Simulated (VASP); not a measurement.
# AlNi3 (Fm-3m) in VASP: further runs, part 2 of 2

VASP 6.6.1.

### Step 5. Single point, PBE, collinear spin, ferromagnetic start (13.46 Å³/atom)

This run uses another cell than the first one, of 13.46 Å³/atom.

The input, INCAR:

```
PREC = Accurate
ENCUT = 520
EDIFF = 1E-7
ISMEAR = 0
SIGMA = 0.15
LREAL = False
LASPH = True
NELM = 150
ALGO = Fast
ISIF = 2
LWAVE = False
LCHARG = True
ISPIN = 2
MAGMOM = 0 0.75 0.75 0.75
LORBIT = 11
NUPDOWN = 2.25
LMAXMIX = 4
GGA = PE
LELF = True
LVHAR = True
NBANDS = 28
```

The input, KPOINTS:

```
regular mesh
0
Gamma
  14 14 14
```

The input, POSCAR:

```
AlNi3
1.0
    0.0000000000      2.9967371934      2.9967371934
    2.9967371934      0.0000000000      2.9967371934
    2.9967371934      2.9967371934      0.0000000000
Al Ni
1 3
Direct
    0.5000000000      0.5000000000      0.5000000000
    0.2500000000      0.2500000000      0.2500000000
    0.0000000000      0.0000000000      0.0000000000
    0.7500000000      0.7500000000      0.7500000000
```

Potentials or basis: VASP PAW PBE potentials, release 64 (Al, Ni).

Started as:

```sh
cat potpaw_PBE.64/Al/POTCAR potpaw_PBE.64/Ni/POTCAR > POTCAR
mpirun -np 1 vasp_std > vasp.out
```

OUTCAR:

```text
PREC = Accurate
   ENCUT = 520
   EDIFF = 1E-7
   ISMEAR = 0
   LREAL = False
   LASPH = True
   NELM = 150
   ISIF = 2
   ISPIN = 2
   LORBIT = 11
   NUPDOWN = 2.25
   GGA = PE

 ion  position               nearest neighbor table
   1  0.500  0.500  0.500-   2 2.60   2 2.60   2 2.60   2 2.60   4 2.60   4 2.60   4 2.60   4 2.60
                             3 3.00   3 3.00   3 3.00   3 3.00   3 3.00   3 3.00
   2  0.250  0.250  0.250-   3 2.60   3 2.60   3 2.60   1 2.60   3 2.60   1 2.60   1 2.60   1 2.60
                             4 3.00   4 3.00   4 3.00   4 3.00   4 3.00   4 3.00
   3  0.000  0.000  0.000-   4 2.60   4 2.60   4 2.60   2 2.60   4 2.60   2 2.60   2 2.60   2 2.60
                             1 3.00   1 3.00   1 3.00   1 3.00   1 3.00   1 3.00
   4  0.750  0.750  0.750-   1 2.60   1 2.60   1 2.60   1 2.60   3 2.60   3 2.60   3 2.60   3 2.60
                             2 3.00   2 3.00   2 3.00   2 3.00   2 3.00   2 3.00

  LATTYP: Found a face centered cubic cell.
 ALAT       =     5.9934743868

  Lattice vectors:

 A1 = (   0.0000000000,   2.9967371934,   2.9967371934)
 A2 = (   2.9967371934,   0.0000000000,   2.9967371934)
 A3 = (   2.9967371934,   2.9967371934,   0.0000000000)

Analysis of symmetry for initial positions (statically):
=====================================================================
 Subroutine PRICEL returns:
 Original cell was already a primitive cell.

 Routine SETGRP: Setting up the symmetry group for a
 face centered cubic supercell.

 Subroutine GETGRP returns: Found 48 space group operations
 (whereof 48 operations were pure point group operations)
 out of a pool of 48 trial point group operations.

The static configuration has the point symmetry O_h .

Analysis of symmetry for dynamics (positions and initial velocities):
=====================================================================
 Subroutine PRICEL returns:
 Original cell was already a primitive cell.

 Routine SETGRP: Setting up the symmetry group for a
 face centered cubic supercell.

 Subroutine GETGRP returns: Found 48 space group operations
 (whereof 48 operations were pure point group operations)
 out of a pool of 48 trial point group operations.

The dynamic configuration has the point symmetry O_h .

Analysis of structural, dynamic, and magnetic symmetry:
=====================================================================
 Subroutine PRICEL returns:
 Original cell was already a primitive cell.

 Routine SETGRP: Setting up the symmetry group for a
 face centered cubic supercell.

 Subroutine GETGRP returns: Found 48 space group operations
 (whereof 48 operations were pure point group operations)
 out of a pool of 48 trial point group operations.

The overall configuration has the point symmetry O_h .

 Subroutine INISYM returns: Found 48 space group operations
 (whereof 48 operations are pure point group operations),
 and found     1 'primitive' translations

----------------------------------------------------------------------------------------

                                     Primitive cell

  volume of cell :      53.8240

  direct lattice vectors                    reciprocal lattice vectors
     0.000000000  2.996737193  2.996737193    -0.166848131  0.166848131  0.166848131
     2.996737193  0.000000000  2.996737193     0.166848131 -0.166848131  0.166848131
     2.996737193  2.996737193  0.000000000     0.166848131  0.166848131 -0.166848131

  length of vectors
[... 90 lines left out ...]
   IBRION =     -1    ionic relax: 0-MD 1-quasi-New 2-CG
   NFREE  =      0    steps in history (QN), initial steepest desc. (CG)
   ISIF   =      2    stress and relaxation
   ISYM   =      2    0-nonsym 1-usesym 2-fastsym
   POTIM  = 0.5000    time-step for ionic-motion
   TEBEG  =    0.0;   TEEND  =   0.0 temperature during run
   PSTRESS=    0.0 pullay stress
   NELECT =      33.0000    total number of electrons
   NUPDOWN=       2.2500    fix difference up-down
   EMIN   =  10.00;   EMAX   =-10.00  energy-range for DOS
   EFERMI =   0.00;   METHOD = LEGACY
   ISMEAR =     0;   SIGMA  =   0.15  broadening in eV -4-tet -1-fermi 0-gaus
   EFERMI_NEDOS =   21; number of points for ismear=-14 and -15
   IALGO  =     68    algorithm
   IMIX   =      4    mixing-type and parameters
     AMIX     =   0.40;   BMIX     =  1.00
     AMIX_MAG =   1.60;   BMIX_MAG =  1.00
  volume/ion in A,a.u.               =      13.46        90.81
  Fermi-wavevector in a.u.,A,eV,Ry     =   1.390766  2.628167 26.316809  1.934231
  Thomas-Fermi vector in A             =   2.514670
   LORBIT       =     11    0 simple, 1 ext, 2 COOP (PROOUT), +10 PAW based schemes
   GGA     = PE    functional components
   LHFCALC =     F    Hartree Fock is set to
   AEXX    =    0.0000 exact exchange contribution
   IVDW    =     0    specifies the selected vdW correction
   LEPSILON=     F    determine dielectric tensor
   LRPA    =     F    only Hartree local field effects (RPA)
 spin polarized calculation
 RMM-DIIS sequential band-by-band and
 Gauss-broadening in eV      SIGMA  =   0.15
  energy-cutoff  :      520.00
  volume of cell :       53.82
 maximum number of plane-waves:      1464
   NGX = 15   NGY = 15   NGZ = 15

 number of electron      33.0000009 magnetization       2.2500001

 Free energy of the ion-electron system (eV)
  ---------------------------------------------------
  ext. energy  EPLUGINS =         0.00000000
  ---------------------------------------------------
  free energy    TOTEN  =       -20.76780851 eV

  energy without entropy =      -20.68318999  energy(sigma->0) =      -20.72549925

 E-fermi :   7.2810     XC(G=0): -11.7788

 val. band max:        8.0423744285   @ k =   0.3571   0.2143   0.0714
 cond. band min:       7.2836111064   @ k =  -0.2857   0.0714   0.0000
 fundamental gap:     -0.7587633221
 Fermi energy:         8.0437060457

 spin component 1

 k-point     1 :       0.0000    0.0000    0.0000
  band No.  band energies     occupation
      1      -1.4923      1.00000
      2       4.3235      1.00000
      3       4.3235      1.00000
      4       4.4289      1.00000
      5       4.4289      1.00000
      6       4.4289      1.00000
[... 733 lines left out ...]
     27      19.3855      0.00000
     28      19.7241      0.00000

 [... further k-points ...]

 spin component 2

 k-point     1 :       0.0000    0.0000    0.0000
  band No.  band energies     occupation
      1      -1.3917      1.00000
      2       4.8661      1.00000
      3       4.8661      1.00000
      4       4.8661      1.00000
      5       4.8755      1.00000
      6       4.8755      1.00000
[... 733 lines left out ...]
     27      19.5746      0.00000
     28      19.9000      0.00000

 [... further k-points ...]

------------------------ aborting loop because EDIFF is reached ----------------------------------------

  FORCE on cell =-STRESS in cart. coord.  units (eV):
  Direction    XX          YY          ZZ          XY          YZ          ZX
  --------------------------------------------------------------------------------------
  -------------------------------------------------------------------------------------
  Total       -5.8535668     -5.8535668     -5.8535668     -0.0000000     -0.0000000      0.0000000
  in kB     -174.2429400   -174.2429400   -174.2429400     -0.0000000     -0.0000000      0.0000000
  external PRESSURE =    -174.2429400 kB  Pullay stress =       0.0000000 kB

 VOLUME and BASIS-vectors are now :
 -----------------------------------------------------------------------------
  energy-cutoff  :      520.00
  volume of cell :       53.82
      direct lattice vectors                 reciprocal lattice vectors
     0.000000000  2.996737193  2.996737193    -0.166848131  0.166848131  0.166848131
     2.996737193  0.000000000  2.996737193     0.166848131 -0.166848131  0.166848131
     2.996737193  2.996737193  0.000000000     0.166848131  0.166848131 -0.166848131

 POSITION                                       TOTAL-FORCE (eV/Angst)
 -----------------------------------------------------------------------------------
      2.99674      2.99674      2.99674        -0.000000     -0.000000      0.000000
      1.49837      1.49837      1.49837         0.000000      0.000000      0.000000
      0.00000      0.00000      0.00000        -0.000000     -0.000000      0.000000
      4.49511      4.49511      4.49511        -0.000000     -0.000000     -0.000000
 -----------------------------------------------------------------------------------
    total drift:                               -0.000000     -0.000000      0.000000

  FREE ENERGIE OF THE ION-ELECTRON SYSTEM (eV)
  ---------------------------------------------------
  free  energy   TOTEN  =       -20.7678085115 eV

  energy  without entropy=      -20.6831899870  energy(sigma->0) =      -20.72549925

 total charge

# of ion       s       p       d       tot
------------------------------------------
    1        0.391   0.346   0.000   0.737
    2        0.423   0.390   8.317   9.131
    3        0.422   0.377   8.263   9.062
    4        0.423   0.390   8.317   9.131
--------------------------------------------------
tot          1.659   1.505  24.897  28.061

 magnetization (x)

# of ion       s       p       d       tot
------------------------------------------
    1        0.003   0.016   0.000   0.019
    2        0.016   0.017   0.636   0.669
    3        0.008   0.018   0.792   0.817
    4        0.016   0.017   0.636   0.669
--------------------------------------------------
tot          0.043   0.068   2.064   2.174
```

OSZICAR:

```text
N       E                     dE             d eps       ncg     rms          rms(c)
DAV:   1     0.190950210886E+03    0.19095E+03   -0.13781E+04 11768   0.143E+03
DAV:   2    -0.129962346285E+02   -0.20395E+03   -0.19047E+03 11700   0.283E+02
DAV:   3    -0.240354684520E+02   -0.11039E+02   -0.10338E+02 12904   0.838E+01
DAV:   4    -0.242381093069E+02   -0.20264E+00   -0.20223E+00 13328   0.105E+01
DAV:   5    -0.242459766469E+02   -0.78673E-02   -0.78665E-02 13772   0.184E+00    0.166E+01
RMM:   6    -0.249301211338E+02   -0.68414E+00   -0.33596E+01 13067   0.583E+01    0.212E+01
RMM:   7    -0.209236277255E+02    0.40065E+01   -0.86009E+00 12267   0.303E+01    0.807E+00
RMM:   8    -0.210237672498E+02   -0.10014E+00   -0.46148E-01 12707   0.634E+00    0.742E+00
RMM:   9    -0.207759898946E+02    0.24778E+00   -0.11420E-01 12848   0.341E+00    0.136E+00
RMM:  10    -0.207716876378E+02    0.43023E-02   -0.94852E-03 13032   0.571E-01    0.578E-01
RMM:  11    -0.207679584940E+02    0.37291E-02   -0.31740E-03 14441   0.355E-01    0.247E-01
RMM:  12    -0.207677647645E+02    0.19373E-03   -0.91348E-04 15002   0.203E-01    0.109E-01
RMM:  13    -0.207678010765E+02   -0.36312E-04   -0.21935E-04 16690   0.962E-02    0.578E-02
RMM:  14    -0.207678077232E+02   -0.66468E-05   -0.39499E-05 16250   0.354E-02    0.268E-02
RMM:  15    -0.207678086144E+02   -0.89115E-06   -0.64645E-06 15985   0.152E-02    0.117E-02
RMM:  16    -0.207678084373E+02    0.17711E-06   -0.14603E-06 13739   0.872E-03    0.320E-03
RMM:  17    -0.207678085115E+02   -0.74195E-07   -0.42409E-07 11489   0.355E-03
   1 F= -.20767809E+02 E0= -.20725499E+02  d E =-.846185E-01  mag=     2.2500
```

It took 7.7 min on 1 thread of Oxide Virtual Turin-like, shared host; peak memory 0.32 GiB.

Results:

```yaml
Free_energy: -20.7678 eV
Pressure: -17.4 GPa
Net_moment: 2.25 μB per cell
Site_moments: Al +0.02; Ni +0.67, +0.82 (each value once) μB
Valence_electrons_inside_the_program's_atomic_spheres: Al 0.74; Ni 9.13, 9.06 (each value once)
```

Caveat: the cell stands under tension; the total moment is fixed, so each spin has its own Fermi level and the state may be an excited one.

### Step 6. Single point, PBE, collinear spin, ferromagnetic start (13.46 Å³/atom)

This run uses another cell than the first one, of 13.46 Å³/atom.

The input, INCAR:

```
SYSTEM = AlNi3
ALGO     = Normal         ! electronic algorithm
EDIFF    = 1E-6           ! SCF threshold, eV
ENCUT    = 520            ! plane-wave cutoff, eV
GGA      = PE             ! functional
ISIF     = 2              ! what is computed and relaxed
ISMEAR   = 0              ! smearing method
ISPIN    = 2              ! spin polarisation
LASPH    = .True.         ! aspherical terms in the spheres
LCHARG   = .True.         ! write CHGCAR
LELF     = .True.         ! ELF
LMAXMIX  = 4              ! l up to which the mixer works
LORBIT   = 11             ! projections on sites
LREAL    = .False.        ! projectors in reciprocal space
LVHAR    = .True.       
LWAVE    = .False.        ! write WAVECAR
MAGMOM   = 0 0.5 0.5 0.5  ! initial moments
NBANDS   = 28             ! bands
NELM     = 150            ! most SCF steps
NUPDOWN  = 1.5            ! fixed moment
PREC     = Accurate       ! precision mode
SIGMA    = 0.15           ! smearing width, eV
```

The input, KPOINTS:

```
k-points
0
Gamma
  14 14 14
  0 0 0
```

POSCAR is that of step 5.

Potentials or basis: VASP PAW PBE potentials, release 64 (Al, Ni).

Started as:

```sh
cat potpaw_PBE.64/Al/POTCAR potpaw_PBE.64/Ni/POTCAR > POTCAR
mpirun -np 1 vasp_std > vasp.out
```

Run time: 7.2 min. Hardware: 1 thread of Oxide Virtual Turin-like, shared host; peak memory 0.32 GiB.

It converged, with:

```yaml
Free_energy: -20.9806 eV
Pressure: -18.6 GPa
Net_moment: 1.50 μB per cell
Site_moments: Al +0.01; Ni +0.44, +0.60 (each value once) μB
Valence_electrons_inside_the_program's_atomic_spheres: Al 0.73; Ni 9.14, 9.07 (each value once)
```

Caveat: the cell stands under tension; the total moment is fixed, so each spin has its own Fermi level and the state may be an excited one.

### Step 7. The runs side by side

```tsv
fixed moment (μB)	cell	pressure (GPa)	moment (μB)
1.875	a = 3.754 Å, angles 60.0°, 4 atoms	60.1	1.87
3.0	a = 3.843 Å, angles 60.0°, 4 atoms	39.1	3.00
0.75	a = 3.843 Å, angles 60.0°, 4 atoms	31.3	0.75
2.25	a = 4.238 Å, angles 60.0°, 4 atoms	-17.4	2.25
1.5	a = 4.238 Å, angles 60.0°, 4 atoms	-18.6	1.50
```

Alike in all rows: task single point; level PBE; potentials or basis VASP PAW PBE potentials, release 64 (Al, Ni); spin collinear, ferromagnetic start; k mesh 14 × 14 × 14; cutoff (eV) 520; smearing gaussian 0.15 eV.

Caveats: the total moment is fixed, so each spin has its own Fermi level and the state may be an excited one; the cell stands under pressure (at least some runs); the cell stands under tension (at least some runs).

Total energies depend on the potentials used, so only differences within one code and one set of settings carry meaning.
